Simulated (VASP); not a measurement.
Set up this calculation in VASP 6.6.1, as the native input.

* Task: relaxation of cell and atoms
* Functional: PBEsol
* Potentials or basis: VASP PAW PBE potentials, release 64 (La, Nb_sv)
* Cutoff: 600 eV
* k mesh: 7 × 7 × 7
* Occupations: fermi-dirac, width 0.05 eV
* Spin: no spin polarisation
* Dipole correction: no
* Further INCAR settings: ALGO = Normal; EDIFF = 1e-06; IBRION = 2; EDIFFG = -0.005; NSW = 70; ISIF = 3

The structure of LaNb2 (C15 type) lies in POSCAR:

```
LaNb2
1.0
    0.0000000000      4.0901915051      4.0901915051
    4.0901915051      0.0000000000      4.0901915051
    4.0901915051      4.0901915051      0.0000000000
La Nb
2 4
Direct
    0.1250000000      0.1250000000      0.1250000000
   -0.1250000000     -0.1250000000     -0.1250000000
    0.5000000000      0.5000000000      0.5000000000
    0.5000000000      0.5000000000      0.0000000000
    0.5000000000      0.0000000000      0.5000000000
    0.0000000000      0.5000000000      0.5000000000
```

These files were run (other wordings do the same):

INCAR

```
ALGO = Normal
EDIFF = 1E-6
EDIFFG = -0.005
ENCUT = 600
GGA = PS
IBRION = 2
ISIF = 3
ISMEAR = -1
LASPH = T
LCHARG = F
LREAL = F
LWAVE = F
NELM = 80
NSW = 70
PREC = Accurate
SIGMA = 0.05
```

KPOINTS

```
k-points
0
Gamma
  7 7 7
```

Potentials or basis: VASP PAW PBE potentials, release 64 (La, Nb_sv).

Run with:

```sh
$ cat potpaw_PBE.64/La/POTCAR potpaw_PBE.64/Nb_sv/POTCAR > POTCAR
$ mpirun -np 1 vasp_std > vasp.out
```

It gave:

```
Relaxed volume                        : 22.10 Å³/atom
Relaxed cell                          : a = 5.723 Å, b = 5.723 Å, c = 5.723 Å, α = 60.00°, β = 60.00°, γ = 60.00°
Space group after relaxing (to 0.1 Å) : Fd-3m (No. 227)
Energy gained by relaxing             : 7.0 meV/atom
Ionic steps                           : 3
Pressure after relaxing               : 0.0 GPa
Band gap on the k mesh                : zero (bands 37 and 38 overlap by 1.76 eV)
```

Caveat: the PAW data sets were made with another functional, which shifts forces and pressure a little; spin-orbit coupling is left out, which moves the levels of the heavy elements.

Wall time 6.1 min on 1 thread of Intel(R) Xeon(R) 6975P-C (Granite Rapids), on a shared host, peak memory 0.43 GiB.
